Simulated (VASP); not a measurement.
Set up this calculation in VASP 6.6.1, as the native input.

| Property | Result |
| --- | --- |
| Task | single point |
| Functional | PBE |
| Dispersion | D3(BJ) |
| Potentials or basis | VASP PAW PBE potentials, release 64 (O_h) |
| Cutoff | 910 eV |
| k mesh | 1 × 1 × 1 |
| Occupations | fermi-dirac, width 0.05 eV |
| Spin | collinear spin, ferromagnetic start |
| Starting moments | [1.0, 1.0, 1.0, 1.0, 1.0, 1.0, 1.0, 1.0, 1.0, 1.0, 1.0, 1.0, 1.0, 1.0, 1.0, 1.0, 1.0, 1.0, 1.0, 1.0, 1.0, 1.0, 1.0, 1.0] μB |
| Dipole correction | no |
| Further INCAR settings | LREAL = Auto; ALGO = Normal; EDIFF = 1e-06; NBANDS = 94 |

The structure of O lies in POSCAR:

```
O
1.0
    8.2621490000      0.0000000000      0.0000000000
    0.0000000000      8.2621490000      0.0000000000
    0.0000000000      0.0000000000      8.2621490000
O
24
Direct
   -0.0627318631      0.9151009017      0.1940294226
    0.0328243899      0.8886186875      0.0816373561
    0.7663865660      0.2432781108      0.6853543794
    0.8611803055      0.1382570080      0.7346998947
    0.6120925682      0.9460734731      0.5454997241
    0.6307317866      1.0327095287      0.4203022724
    0.1977935765      0.5764117786      0.6573108280
    0.1655743560      0.5222249078      0.5205062266
    0.8533131029      0.7078666821      0.5014070794
    0.7606253530      0.6197298064      0.4262329329
    0.3633437257      0.7509305388      0.2647616256
    0.4450779089      0.7069831348      0.1448049412
    0.5727202451      0.2944754446      0.2094007261
    0.6900020806      0.3398752552      0.1296272919
    0.3625206953      0.2823841594      0.9147983170
    0.2467154732      0.2033974454      0.8729569026
    0.0604806328      0.4943023903      0.0910779992
   -0.0246061890      0.4850069879     -0.0319892561
    0.6474586697     -0.0462833580     -0.0165695390
    0.5084996652     -0.0023480574     -0.0365764403
    0.1500457084      0.0903881060      0.5260011651
    0.2342126728      0.1094146329      0.4096270837
    0.7163632609      0.6275849056      0.8209244350
    0.5708442198      0.5992508729      0.7971775866
```

These files were run (other wordings do the same):

INCAR

```
SYSTEM = O
PREC     = Accurate       ! precision mode
ENCUT    = 910            ! plane-wave cutoff, eV
EDIFF    = 1E-6           ! SCF threshold, eV
ISMEAR   = -1             ! smearing method
SIGMA    = 0.05           ! smearing width, eV
LREAL    = Auto         
LASPH    = .True.         ! aspherical terms in the spheres
NELM     = 200            ! most SCF steps
ALGO     = Normal         ! electronic algorithm
ISIF     = 2              ! what is computed and relaxed
LWAVE    = .False.        ! write WAVECAR
LCHARG   = .True.         ! write CHGCAR
ISPIN    = 2              ! spin polarisation
MAGMOM   = 1 1 1 1 1 1 1 1 1 1 1 1 1 1 1 1 1 1 1 1 1 1 1 1 ! initial moments
LORBIT   = 11             ! projections on sites
GGA      = PE             ! functional
IVDW     = 12             ! dispersion correction
LELF     = .True.         ! ELF
LVHAR    = .True.       
NBANDS   = 94             ! bands
GGA_COMPAT= .False.
```

KPOINTS

```
regular mesh
0
Gamma
  1 1 1
  0 0 0
```

Potentials or basis: VASP PAW PBE potentials, release 64 (O_h).

Launch:

```bash
$ cat potpaw_PBE.64/O_h/POTCAR > POTCAR
$ mpirun -np 1 vasp_gam > vasp.out
```

Results of the run:

```
Pressure                                              : -1.4 GPa
Largest force                                         : 2.971 eV/Å
Net moment                                            : 24.00 μB per cell
Site moments                                          : O +0.62, +0.63 (each value once) μB
Valence electrons inside the program's atomic spheres : O 3.30, 3.28, 3.29, 3.31, 3.32, 3.33 (each value once)
Dispersion energy per atom                            : -0.032 eV
```

Caveat: the k points lie up to 0.76 Å⁻¹ apart; the cutoff is under 1.25 times the usual one of these potentials, so pressure, stress and relaxed cells hold a basis-set (Pulay) error.

Wall time 8.8 min on 1 thread of Intel(R) Xeon(R) Platinum 8259CL CPU @ 2.50GHz (Skylake/Cascade Lake), with other jobs on the host, peak memory 1.3 GiB.
